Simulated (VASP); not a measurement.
# TaGe3Ru (Pm-3m) in VASP: relaxation of cell and atoms with PBE

Aim: the relaxation of cell and atoms of TaGe3Ru with PBE.

Everything below comes from runs of VASP 6.6.1. Logs are shortened: lines on timing, memory, paths and dates and some standing lists are left out, and cuts for length are marked.

### Step 1. The cell of the first run

Symmetry: Pm-3m, No. 221, cubic system. Conventional cell: a = 4.905 Å, b = 4.905 Å, c = 4.905 Å, α = 90.00°, β = 90.00°, γ = 90.00°. Ta (site symmetry m-3m) has 6 Ge at 2.45 Å within 3.2 Å. Ge (site symmetry 4/mmm) has 2 Ta at 2.45 Å within 3.2 Å. Ru (site symmetry m-3m) has 12 Ge at 3.47 Å and 8 Ta at 4.25 Å within 4.6 Å.

The cell was generated, and may not be a known phase.

### Step 2. Relaxation of cell and atoms, PBE, collinear spin, ferromagnetic start

Contents of INCAR:

```
SYSTEM = TaGe3Ru
ALGO = Normal ; EDIFF = 1E-7
EDIFFG = -0.01 ; ENCUT = 500
GGA = PE ; GGA_COMPAT = .FALSE.
IBRION = 2 ; ISIF = 3
ISMEAR = 0 ; ISPIN = 2
KPAR = 4 ; LASPH = .TRUE.
LCHARG = .FALSE. ; LMAXMIX = 4
LORBIT = 11 ; LREAL = .FALSE.
LWAVE = .FALSE. ; MAGMOM = 0.16 0 0 0 2.78
NELM = 200 ; NELMIN = 4
NSW = 100 ; PREC = Accurate
SIGMA = 0.1
```

Contents of KPOINTS:

```
k-points
0
G
  8 8 8
  0 0 0
```

Contents of POSCAR:

```
TaGe3Ru
1.0
    4.9046261073      0.0000000000      0.0000000000
    0.0000000000      4.9046261073      0.0000000000
    0.0000000000      0.0000000000      4.9046261073
Ta Ge Ru
1 3 1
Direct
    0.0000000000      0.0000000000      0.0000000000
    0.5000000000      0.0000000000      0.0000000000
    0.0000000000      0.5000000000      0.0000000000
    0.0000000000      0.0000000000      0.5000000000
    0.5000000000      0.5000000000      0.5000000000
```

Potentials or basis: VASP PAW PBE potentials, release 64 (Ta_pv, Ge_d, Ru_pv).

Run with:

```
$ cat potpaw_PBE.64/Ta_pv/POTCAR potpaw_PBE.64/Ge_d/POTCAR potpaw_PBE.64/Ru_pv/POTCAR > POTCAR
$ mpirun -np 4 vasp_std > vasp.out
```

OUTCAR:

```text
SYSTEM = TaGe3Ru
   EDIFF = 1E-7
   EDIFFG = -0.01
   ENCUT = 500
   GGA = PE
   IBRION = 2
   ISIF = 3
   ISMEAR = 0
   ISPIN = 2
   LASPH = .TRUE.
   LORBIT = 11
   LREAL = .FALSE.
   NELM = 200
   NELMIN = 4
   NSW = 100
   PREC = Accurate

 ion  position               nearest neighbor table
   1  0.000  0.000  0.000-   2 2.45   3 2.45   4 2.45   4 2.45   3 2.45   2 2.45
   2  0.500  0.000  0.000-   1 2.45   1 2.45
   3  0.000  0.500  0.000-   1 2.45   1 2.45
   4  0.000  0.000  0.500-   1 2.45   1 2.45
   5  0.500  0.500  0.500-

  LATTYP: Found a simple cubic cell.
 ALAT       =     4.9046261073

  Lattice vectors:

 A1 = (   4.9046261073,   0.0000000000,   0.0000000000)
 A2 = (   0.0000000000,   4.9046261073,   0.0000000000)
 A3 = (   0.0000000000,   0.0000000000,   4.9046261073)

Analysis of symmetry for initial positions (statically):
=====================================================================
 Subroutine PRICEL returns:
 Original cell was already a primitive cell.

 Routine SETGRP: Setting up the symmetry group for a
 simple cubic supercell.

 Subroutine GETGRP returns: Found 48 space group operations
 (whereof 48 operations were pure point group operations)
 out of a pool of 48 trial point group operations.

The static configuration has the point symmetry O_h .

Analysis of symmetry for dynamics (positions and initial velocities):
=====================================================================
 Subroutine PRICEL returns:
 Original cell was already a primitive cell.

 Routine SETGRP: Setting up the symmetry group for a
 simple cubic supercell.

 Subroutine GETGRP returns: Found 48 space group operations
 (whereof 48 operations were pure point group operations)
 out of a pool of 48 trial point group operations.

The dynamic configuration has the point symmetry O_h .

Analysis of structural, dynamic, and magnetic symmetry:
=====================================================================
 Subroutine PRICEL returns:
 Original cell was already a primitive cell.

 Routine SETGRP: Setting up the symmetry group for a
 simple cubic supercell.

 Subroutine GETGRP returns: Found 48 space group operations
 (whereof 48 operations were pure point group operations)
 out of a pool of 48 trial point group operations.

The overall configuration has the point symmetry O_h .

 Subroutine INISYM returns: Found 48 space group operations
 (whereof 48 operations are pure point group operations),
 and found     1 'primitive' translations

----------------------------------------------------------------------------------------

                                     Primitive cell

  volume of cell :     117.9825

  direct lattice vectors                    reciprocal lattice vectors
     4.904626107  0.000000000  0.000000000     0.203889140  0.000000000  0.000000000
     0.000000000  4.904626107  0.000000000     0.000000000  0.203889140  0.000000000
     0.000000000  0.000000000  4.904626107     0.000000000  0.000000000  0.203889140

  length of vectors
     4.904626107  4.904626107  4.904626107     0.203889140  0.203889140  0.203889140

  position of ions in fractional coordinates (direct lattice)
     0.000000000  0.000000000  0.000000000
     0.500000000  0.000000000  0.000000000
     0.000000000  0.500000000  0.000000000
     0.000000000  0.000000000  0.500000000
     0.500000000  0.500000000  0.500000000

  ion indices of the primitive-cell ions
   primitive index   ion index
                 1           1
                 2           2
                 3           3
                 4           4
                 5           5

----------------------------------------------------------------------------------------

 KPOINTS: k-points

Automatic generation of k-mesh.
 Grid dimensions read from file:
 generate k-points for:    8    8    8

 Generating k-lattice:

  Cartesian coordinates                     Fractional coordinates (reciprocal lattice)
     0.025486143  0.000000000  0.000000000     0.125000000  0.000000000  0.000000000
     0.000000000  0.025486143  0.000000000     0.000000000  0.125000000  0.000000000
     0.000000000  0.000000000  0.025486143     0.000000000  0.000000000  0.125000000

  Length of vectors
     0.025486143  0.025486143  0.025486143

  Shift w.r.t. Gamma in fractional coordinates (k-lattice)
     0.000000000  0.000000000  0.000000000

 Subroutine IBZKPT returns following result:
 ===========================================

 Found     35 irreducible k-points:

 Following reciprocal coordinates:
            Coordinates               Weight
  0.000000  0.000000  0.000000      1.000000
  0.125000  0.000000  0.000000      6.000000
  0.250000  0.000000  0.000000      6.000000
  0.375000  0.000000  0.000000      6.000000
  0.500000  0.000000  0.000000      3.000000
  0.125000  0.125000  0.000000     12.000000
[... 16 lines left out ...]
  0.375000  0.375000  0.125000     24.000000
  0.500000  0.375000  0.125000     24.000000
 [... further k-points ...]
   k-points           NKPTS =     35   k-points in BZ     NKDIM =     35   number of bands    NBANDS=     41
   number of dos      NEDOS =    301   number of ions     NIONS =      5
   total plane-waves  NPLWV =  46656
   dimension x,y,z NGX =    36 NGY =   36 NGZ =   36
   dimension x,y,z NGXF=    72 NGYF=   72 NGZF=   72
   ions per type =               1   3   1
   NGX,Y,Z   is equivalent  to a cutoff of  12.20, 12.20, 12.20 a.u.
   NGXF,Y,Z  is equivalent  to a cutoff of  24.40, 24.40, 24.40 a.u.
 SYSTEM =  TaGe3Ru
   PREC   = accura    normal or accurate (medium, high low for compatibility)
   ISTART =      0    job   : 0-new  1-cont  2-samecut
   ICHARG =      2    charge: 1-file 2-atom 10-const
   ISPIN  =      2    spin polarized calculation?
   LNONCOLLINEAR =      F non collinear calculations
   LSORBIT =      F    spin-orbit coupling
   LASPH  =      T    aspherical Exc in radial PAW
   ENCUT  =  500.0 eV  36.75 Ry    6.06 a.u.   8.94  8.94  8.94*2*pi/ulx,y,z
   NELM   =    200;   NELMIN=  4; NELMDL= -5     # of ELM steps
   EDIFF  = 0.1E-06   stopping-criterion for ELM
   LREAL  =      F    real-space projection
   EDIFFG = -.1E-01   stopping-criterion for IOM
   NSW    =    100    number of steps for IOM
   IBRION =      2    ionic relax: 0-MD 1-quasi-New 2-CG
   NFREE  =      1    steps in history (QN), initial steepest desc. (CG)
   ISIF   =      3    stress and relaxation
   ISYM   =      2    0-nonsym 1-usesym 2-fastsym
   POTIM  = 0.5000    time-step for ionic-motion
   TEBEG  =    0.0;   TEEND  =   0.0 temperature during run
   PSTRESS=    0.0 pullay stress
   NELECT =      67.0000    total number of electrons
   NUPDOWN=      -1.0000    fix difference up-down
   EMIN   =  10.00;   EMAX   =-10.00  energy-range for DOS
   EFERMI =   0.00;   METHOD = LEGACY
   ISMEAR =     0;   SIGMA  =   0.10  broadening in eV -4-tet -1-fermi 0-gaus
   EFERMI_NEDOS =   21; number of points for ismear=-14 and -15
   IALGO  =     38    algorithm
   IMIX   =      4    mixing-type and parameters
     AMIX     =   0.40;   BMIX     =  1.00
     AMIX_MAG =   1.60;   BMIX_MAG =  1.00
  volume/ion in A,a.u.               =      23.60       159.24
  Fermi-wavevector in a.u.,A,eV,Ry     =   1.355690  2.561883 25.006100  1.837897
  Thomas-Fermi vector in A             =   2.482757
   LORBIT       =     11    0 simple, 1 ext, 2 COOP (PROOUT), +10 PAW based schemes
   GGA     = PE    functional components
   LHFCALC =     F    Hartree Fock is set to
   AEXX    =    0.0000 exact exchange contribution
   IVDW    =     0    specifies the selected vdW correction
   LEPSILON=     F    determine dielectric tensor
   LRPA    =     F    only Hartree local field effects (RPA)
 conjugate gradient relaxation of ions
 spin polarized calculation
 Gauss-broadening in eV      SIGMA  =   0.10
  energy-cutoff  :      500.00
  volume of cell :      117.98
 maximum number of plane-waves:      3022
 NGX is ok and might be reduce to    36

--------------------------------------- Ionic step        1  -------------------------------------------

 number of electron      66.9999981 magnetization       2.9617242

 Free energy of the ion-electron system (eV)
  ---------------------------------------------------
  ext. energy  EPLUGINS =         0.00000000
  ---------------------------------------------------
  free energy    TOTEN  =       -28.66625271 eV

  energy without entropy =      -28.64759452  energy(sigma->0) =      -28.65692362

------------------------ aborting loop because EDIFF is reached ----------------------------------------

  FORCE on cell =-STRESS in cart. coord.  units (eV):
  Direction    XX          YY          ZZ          XY          YZ          ZX
  --------------------------------------------------------------------------------------
  -------------------------------------------------------------------------------------
  Total        1.4986120      1.4986120      1.4986120     -0.0000000      0.0000000     -0.0000000
  in kB       20.3508271     20.3508271     20.3508271     -0.0000000      0.0000000     -0.0000000
  external PRESSURE =      20.3508271 kB  Pullay stress =       0.0000000 kB
[... 24 lines left out ...]
  energy  without entropy=      -28.6475945232  energy(sigma->0) =      -28.65692362

--------------------------------------- Ionic step        2  -------------------------------------------

 number of electron      67.0000108 magnetization       2.9996211

 E-fermi :   4.0865     XC(G=0): -10.0985

 val. band max:        4.0856721646   @ k =   0.2500   0.2500   0.0000
 cond. band min:       4.0913876129   @ k =   0.3750   0.3750   0.0000
 fundamental gap:      0.0057154483
 Fermi energy:         4.0864635214

 spin component 1

 k-point     1 :       0.0000    0.0000    0.0000
  band No.  band energies     occupation
      1     -38.8950      1.00000
      2     -38.8950      1.00000
      3     -38.8950      1.00000
      4     -30.0069      1.00000
      5     -30.0069      1.00000
      6     -30.0069      1.00000
[... 2143 lines left out ...]
  energy  without entropy=      -28.6636779496  energy(sigma->0) =      -28.67270838

--------------------------------------- Ionic step        3  -------------------------------------------

 number of electron      67.0000083 magnetization       2.9880611

 Free energy of the ion-electron system (eV)
  ---------------------------------------------------
  ext. energy  EPLUGINS =         0.00000000
  ---------------------------------------------------
  free energy    TOTEN  =       -28.68734022 eV

  energy without entropy =      -28.66902682  energy(sigma->0) =      -28.67818352

 E-fermi :   4.2076     XC(G=0): -10.1679

 val. band max:        4.2074956236   @ k =   0.5000   0.3750   0.0000
 cond. band min:       4.2117268915   @ k =   0.3750   0.2500   0.0000
 fundamental gap:      0.0042312679
 Fermi energy:         4.2075881860

 spin component 1

 k-point     1 :       0.0000    0.0000    0.0000
  band No.  band energies     occupation
      1     -38.7671      1.00000
      2     -38.7671      1.00000
      3     -38.7671      1.00000
      4     -29.8569      1.00000
      5     -29.8569      1.00000
      6     -29.8569      1.00000
[... 2139 lines left out ...]
  FREE ENERGIE OF THE ION-ELECTRON SYSTEM (eV)
  ---------------------------------------------------
  free  energy   TOTEN  =       -28.6873402170 eV

  energy  without entropy=      -28.6690268220  energy(sigma->0) =      -28.67818352

 reached required accuracy - stopping structural energy minimisation

 total charge

# of ion       s       p       d       tot
------------------------------------------
    1        0.363   6.218   2.544   9.125
    2        1.222   1.062  10.011  12.294
    3        1.222   1.062  10.011  12.294
    4        1.222   1.062  10.011  12.294
    5        0.148   6.010   6.015  12.172
--------------------------------------------------
tot          4.176  15.412  38.592  58.180

 magnetization (x)

# of ion       s       p       d       tot
------------------------------------------
    1        0.008   0.031   0.166   0.204
    2        0.009   0.025   0.004   0.039
    3        0.009   0.025   0.004   0.039
    4        0.009   0.025   0.004   0.039
    5        0.028   0.010   2.314   2.352
--------------------------------------------------
tot          0.063   0.116   2.492   2.671
```

Wall time 7.8 min (4 MPI ranks of Oxide Virtual Turin-like, shared host); peak memory 0.39 GiB.

What came out:

* Free energy: -28.6873 eV
* Relaxed volume: 24.27 Å³/atom
* Relaxed cell: a = 4.951 Å, b = 4.951 Å, c = 4.951 Å, α = 90.00°, β = 90.00°, γ = 90.00°
* Space group after relaxing (to 0.1 Å): Pm-3m (No. 221)
* Energy gained by relaxing: 4.2 meV/atom
* Ionic steps: 3
* Pressure after relaxing: 0.0 GPa
* Band gap on the k mesh: zero (filled and empty bands overlap)
* Net moment: 2.99 μB per cell
* Site moments: Ta +0.20; Ge +0.04; Ru +2.35 μB
* Valence electrons inside the program's atomic spheres: Ta 9.12; Ge 12.29; Ru 12.17

The path:
| step | energy change (eV) | largest force (eV/Å) | pressure (GPa) | volume (Å³) |
| --- | --- | --- | --- | --- |
| 1 | 0.0000 | 0.0000 | 2.04 | 117.98 |
| 2 | -0.0155 | 0.0000 | -0.99 | 123.17 |
| 3 | -0.0211 | 0.0000 | 0.00 | 121.37 |

Final structure:
```
CELL_PARAMETERS angstrom
4.95116 0.00000 0.00000
0.00000 4.95116 0.00000
0.00000 0.00000 4.95116
ATOMIC_POSITIONS crystal
Ta 0.00000 0.00000 0.00000
Ge 0.50000 0.00000 0.00000
Ge 0.00000 0.50000 0.00000
Ge 0.00000 0.00000 0.50000
Ru 0.50000 0.50000 0.50000
```

Caveat: spin-orbit coupling is left out, which moves the levels of the heavy elements.
